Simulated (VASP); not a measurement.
Write the native input for VASP 6.6.1 that does the following.

```yaml
Task: relaxation of shape and atoms at fixed volume
Functional: PBEsol
Potentials_or_basis: VASP PAW PBE potentials, release 64 (Li_sv, Nb_sv, O)
Cutoff: 600 eV
k_mesh: 6 × 6 × 6
Occupations: gaussian, width 0.02 eV
Spin: no spin polarisation
Dipole_correction: no
Further_INCAR_settings: ALGO = Normal; EDIFF = 1e-06; IBRION = 2; EDIFFG = -0.01; NSW = 50; ISIF = 4
```

The structure of Li7NbO6 lies in POSCAR:

```
Li7NbO6
1.0
    2.6409996499      1.5247818588      4.6585060209
   -2.6409996499      1.5247818588      4.6585060209
    0.0000000000     -3.0495637176      4.6585060209
Li Nb O
7 1 6
Direct
    0.4909585645      0.7274513835      0.1272701286
    0.2319842820      0.9296699636      0.4895626386
    0.9296699636      0.4895626386      0.2319842820
    0.6578636924      0.6578636924      0.6578636924
    0.1272701286      0.4909585645      0.7274513835
    0.7274513835      0.1272701286      0.4909585645
    0.4895626386      0.2319842820      0.9296699636
   -0.0004130944     -0.0004130944     -0.0004130944
    0.6319841528      0.8838463235      0.2365358291
    0.0688716376      0.7909750964      0.3843574016
    0.7909750964      0.3843574016      0.0688716376
    0.2365358291      0.6319841528      0.8838463235
    0.8838463235      0.2365358291      0.6319841528
    0.3843574016      0.0688716376      0.7909750964
```

The input as run:

INCAR

```
PREC = Accurate
ENCUT = 600
EDIFF = 1E-6
ISMEAR = 0
SIGMA = 0.02
LREAL = False
LASPH = True
NELM = 60
ALGO = Normal
ISIF = 4
LWAVE = False
LCHARG = False
GGA = PS
IBRION = 2
NSW = 50
EDIFFG = -0.01
```

KPOINTS

```
regular mesh
0
Gamma
  6 6 6
```

Potentials or basis: VASP PAW PBE potentials, release 64 (Li_sv, Nb_sv, O).

The run is started by

```sh
$ cat potpaw_PBE.64/Li_sv/POTCAR potpaw_PBE.64/Nb_sv/POTCAR potpaw_PBE.64/O/POTCAR > POTCAR
$ mpirun -np 1 vasp_std > vasp.out
```

Results of the run:

| Quantity | Value |
| --- | --- |
| Energy gained by relaxing | 0.9 meV/atom |
| Ionic steps | 10 |
| Pressure after relaxing | 16.7 GPa |
| Largest force after relaxing | 0.010 eV/Å |
| Band gap on the k mesh | 3.97 eV (least direct gap 4.25 eV) |

Caveat: the cutoff is under 1.25 times the usual one of these potentials, so pressure, stress and relaxed cells hold a basis-set (Pulay) error; the PAW data sets were made with another functional, which shifts forces and pressure a little.

Run time: 36 min on 1 thread of Intel Xeon 8259CL, on a shared host, peak memory 0.43 GiB.
